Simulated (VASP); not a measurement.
# CdS (F-43m) in VASP: single point with PBE

Aim: the single point of CdS with PBE.

Everything below comes from runs of VASP 6.6.1. Logs are shortened: lines on timing, memory, paths and dates and some standing lists are left out, and cuts for length are marked.

### Step 1. The cell of the first run

Symmetry: F-43m, No. 216, cubic system. The conventional cell has a = 5.927 Å, b = 5.927 Å, c = 5.927 Å, α = 90.00°, β = 90.00°, γ = 90.00°. Within 3.4 Å of Cd (site symmetry -43m) lie 4 S at 2.57 Å. S (site symmetry -43m) has 4 Cd at 2.57 Å within 3.4 Å.

### Step 2. Single point, PBE

File INCAR:

```
SYSTEM = CdS
  PREC = Accurate
  ENCUT = 500
  EDIFF = 1E-6
  ISMEAR = 0
  SIGMA = 0.02
  LREAL = .False.
  LASPH = .True.
  NELM = 120
  ALGO = Normal
  ISIF = 2
  LWAVE = .False.
  LCHARG = .True.
  GGA = PE
  LELF = .True.
  LVHAR = .True.
  NBANDS = 16
  GGA_COMPAT = .False.
```

File KPOINTS:

```
Automatic mesh
0
Gamma
  8 8 8
  0 0 0
```

File POSCAR:

```
CdS
1.0
    0.0000000000      2.9634773873      2.9634773873
    2.9634773873      0.0000000000      2.9634773873
    2.9634773873      2.9634773873      0.0000000000
Cd S
1 1
Direct
    0.0000000000      0.0000000000      0.0000000000
    0.2500000000      0.2500000000      0.2500000000
```

Potentials or basis: VASP PAW PBE potentials, release 64 (Cd, S).

Started as:

```
> cat potpaw_PBE.64/Cd/POTCAR potpaw_PBE.64/S/POTCAR > POTCAR
> mpirun -np 1 vasp_std > vasp.out
```

OUTCAR:

```text
SYSTEM = CdS
   PREC = Accurate
   ENCUT = 500
   EDIFF = 1E-6
   ISMEAR = 0
   LREAL = .False.
   LASPH = .True.
   NELM = 120
   ISIF = 2
   GGA = PE

 ion  position               nearest neighbor table
   1  0.000  0.000  0.000-   2 2.57   2 2.57   2 2.57   2 2.57
   2  0.250  0.250  0.250-   1 2.57   1 2.57   1 2.57   1 2.57

  LATTYP: Found a face centered cubic cell.
 ALAT       =     5.9269547746

  Lattice vectors:

 A1 = (   0.0000000000,   2.9634773873,   2.9634773873)
 A2 = (   2.9634773873,   0.0000000000,   2.9634773873)
 A3 = (   2.9634773873,   2.9634773873,   0.0000000000)

Analysis of symmetry for initial positions (statically):
=====================================================================
 Subroutine PRICEL returns:
 Original cell was already a primitive cell.

 Routine SETGRP: Setting up the symmetry group for a
 face centered cubic supercell.

 Subroutine GETGRP returns: Found 24 space group operations
 (whereof 24 operations were pure point group operations)
 out of a pool of 48 trial point group operations.

The static configuration has the point symmetry T_d .

Analysis of symmetry for dynamics (positions and initial velocities):
=====================================================================
 Subroutine PRICEL returns:
 Original cell was already a primitive cell.

 Routine SETGRP: Setting up the symmetry group for a
 face centered cubic supercell.

 Subroutine GETGRP returns: Found 24 space group operations
 (whereof 24 operations were pure point group operations)
 out of a pool of 48 trial point group operations.

The dynamic configuration has the point symmetry T_d .

 Subroutine INISYM returns: Found 24 space group operations
 (whereof 24 operations are pure point group operations),
 and found     1 'primitive' translations

----------------------------------------------------------------------------------------

                                     Primitive cell

  volume of cell :      52.0517

  direct lattice vectors                    reciprocal lattice vectors
     0.000000000  2.963477387  2.963477387    -0.168720707  0.168720707  0.168720707
     2.963477387  0.000000000  2.963477387     0.168720707 -0.168720707  0.168720707
     2.963477387  2.963477387  0.000000000     0.168720707  0.168720707 -0.168720707

  length of vectors
     4.190989913  4.190989913  4.190989913     0.292232837  0.292232837  0.292232837

  position of ions in fractional coordinates (direct lattice)
     0.000000000  0.000000000  0.000000000
     0.250000000  0.250000000  0.250000000

[... 77 lines left out ...]
   LREAL  =      F    real-space projection
   EDIFFG = 0.1E-04   stopping-criterion for IOM
   NSW    =      0    number of steps for IOM
   IBRION =     -1    ionic relax: 0-MD 1-quasi-New 2-CG
   NFREE  =      0    steps in history (QN), initial steepest desc. (CG)
   ISIF   =      2    stress and relaxation
   ISYM   =      2    0-nonsym 1-usesym 2-fastsym
   POTIM  = 0.5000    time-step for ionic-motion
   TEBEG  =    0.0;   TEEND  =   0.0 temperature during run
   PSTRESS=    0.0 pullay stress
   NELECT =      18.0000    total number of electrons
   NUPDOWN=      -1.0000    fix difference up-down
   EMIN   =  10.00;   EMAX   =-10.00  energy-range for DOS
   EFERMI =   0.00;   METHOD = LEGACY
   ISMEAR =     0;   SIGMA  =   0.02  broadening in eV -4-tet -1-fermi 0-gaus
   EFERMI_NEDOS =   21; number of points for ismear=-14 and -15
   IALGO  =     38    algorithm
   IMIX   =      4    mixing-type and parameters
     AMIX     =   0.40;   BMIX     =  1.00
     AMIX_MAG =   1.60;   BMIX_MAG =  1.00
  volume/ion in A,a.u.               =      26.03       175.63
  Fermi-wavevector in a.u.,A,eV,Ry     =   1.149090  2.171465 17.965240  1.320408
  Thomas-Fermi vector in A             =   2.285762
   LORBIT       =      0    0 simple, 1 ext, 2 COOP (PROOUT), +10 PAW based schemes
   GGA     = PE    functional components
   LHFCALC =     F    Hartree Fock is set to
   AEXX    =    0.0000 exact exchange contribution
   IVDW    =     0    specifies the selected vdW correction
   LEPSILON=     F    determine dielectric tensor
   LRPA    =     F    only Hartree local field effects (RPA)
 non-spin polarized calculation
 Gauss-broadening in eV      SIGMA  =   0.02
  energy-cutoff  :      500.00
  volume of cell :       52.05
 maximum number of plane-waves:      1363
   NGX = 15   NGY = 15   NGZ = 15

 number of electron      18.0000001 magnetization

 Free energy of the ion-electron system (eV)
  ---------------------------------------------------
  ext. energy  EPLUGINS =         0.00000000
  ---------------------------------------------------
  free energy    TOTEN  =        -6.14712734 eV

  energy without entropy =       -6.14712734  energy(sigma->0) =       -6.14712734

 E-fermi :   1.0598     XC(G=0):  -8.9271

 val. band max:        0.9160633743   @ k =   0.0000   0.0000   0.0000
 cond. band min:       1.9591561829   @ k =   0.0000   0.0000   0.0000
 fundamental gap:      1.0430928086
 Fermi energy:         1.0597725868

 k-point     1 :       0.0000    0.0000    0.0000
  band No.  band energies     occupation
      1     -11.1714      2.00000
      2      -6.6516      2.00000
      3      -6.6516      2.00000
      4      -6.6516      2.00000
      5      -6.2346      2.00000
      6      -6.2346      2.00000
[... 433 lines left out ...]
      3      -6.4741      2.00000
      4      -6.2551      2.00000
      5      -6.2108      2.00000
      6      -5.7950      2.00000
[... 8 lines left out ...]
     15      13.0857      0.00000
     16      13.9285      0.00000

 [... further k-points ...]

------------------------ aborting loop because EDIFF is reached ----------------------------------------

  FORCE on cell =-STRESS in cart. coord.  units (eV):
  Direction    XX          YY          ZZ          XY          YZ          ZX
  --------------------------------------------------------------------------------------
  -------------------------------------------------------------------------------------
  Total        0.0893760      0.0893760      0.0893760      0.0000000     -0.0000000      0.0000000
  in kB        2.7510391      2.7510391      2.7510391      0.0000000     -0.0000000      0.0000000
  external PRESSURE =       2.7510391 kB  Pullay stress =       0.0000000 kB

 VOLUME and BASIS-vectors are now :
 -----------------------------------------------------------------------------
  energy-cutoff  :      500.00
  volume of cell :       52.05
      direct lattice vectors                 reciprocal lattice vectors
     0.000000000  2.963477387  2.963477387    -0.168720707  0.168720707  0.168720707
     2.963477387  0.000000000  2.963477387     0.168720707 -0.168720707  0.168720707
     2.963477387  2.963477387  0.000000000     0.168720707  0.168720707 -0.168720707

 POSITION                                       TOTAL-FORCE (eV/Angst)
 -----------------------------------------------------------------------------------
      0.00000      0.00000      0.00000        -0.000000     -0.000000     -0.000000
      1.48174      1.48174      1.48174         0.000000      0.000000      0.000000
 -----------------------------------------------------------------------------------
    total drift:                               -0.000000     -0.000000      0.000000

  FREE ENERGIE OF THE ION-ELECTRON SYSTEM (eV)
  ---------------------------------------------------
  free  energy   TOTEN  =        -6.1471273425 eV

  energy  without entropy=       -6.1471273425  energy(sigma->0) =       -6.14712734
```

OSZICAR:

```text
N       E                     dE             d eps       ncg     rms          rms(c)
DAV:   1     0.109121960022E+03    0.10912E+03   -0.88719E+03   928   0.993E+02
DAV:   2    -0.244393115214E+01   -0.11157E+03   -0.10502E+03  1128   0.252E+02
DAV:   3    -0.667457487005E+01   -0.42306E+01   -0.42234E+01  1184   0.517E+01
DAV:   4    -0.669983916050E+01   -0.25264E-01   -0.25262E-01  1136   0.392E+00
DAV:   5    -0.670018942907E+01   -0.35027E-03   -0.35027E-03  1176   0.436E-01    0.732E+00
DAV:   6    -0.616442322295E+01    0.53577E+00   -0.86538E-01  1384   0.112E+01    0.600E+00
DAV:   7    -0.614675296773E+01    0.17670E-01   -0.18477E-01  1136   0.293E+00    0.299E+00
DAV:   8    -0.614694900309E+01   -0.19604E-03   -0.16282E-02  1104   0.157E+00    0.271E-01
DAV:   9    -0.614690058189E+01    0.48421E-04   -0.18925E-03  1096   0.611E-01    0.613E-02
DAV:  10    -0.614704622491E+01   -0.14564E-03   -0.24491E-04  1144   0.148E-01    0.720E-02
DAV:  11    -0.614713439387E+01   -0.88169E-04   -0.14430E-04  1088   0.895E-02    0.263E-02
DAV:  12    -0.614712639585E+01    0.79980E-05   -0.22633E-05  1240   0.577E-02    0.930E-03
DAV:  13    -0.614712741849E+01   -0.10226E-05   -0.29618E-06  1096   0.103E-02    0.615E-03
DAV:  14    -0.614712734250E+01    0.75993E-07   -0.22625E-07   960   0.308E-03
   1 F= -.61471273E+01 E0= -.61471273E+01  d E =-.249618E-26
```

Wall time 24 s (1 thread of Intel Xeon 8481C, shared host); peak memory 0.18 GiB.

What came out:

| Property | Result |
| --- | --- |
| Free energy | -6.1471 eV |
| Pressure | 0.3 GPa |
| Band gap on the k mesh | 1.04 eV |

Levels at points of the mesh, in eV from the valence-band top:
| k point | band 5 | band 6 | band 7 | band 8 | band 9 | band 10 | band 11 | band 12 | band 13 | band 14 |
| --- | --- | --- | --- | --- | --- | --- | --- | --- | --- | --- |
| (0.00, 0.00, 0.00) | -7.15 | -7.15 | 0.00 | 0.00 | 0.00 | 1.04 | 6.55 | 6.55 | 6.55 | 11.17 |
| (0.50, 0.00, 0.00) | -7.12 | -6.81 | -4.12 | -0.69 | -0.69 | 2.94 | 7.01 | 7.01 | 7.33 | 10.94 |
| (0.50, 0.50, 0.00) | -7.08 | -6.75 | -3.75 | -1.72 | -1.72 | 3.63 | 4.28 | 9.04 | 10.49 | 10.49 |
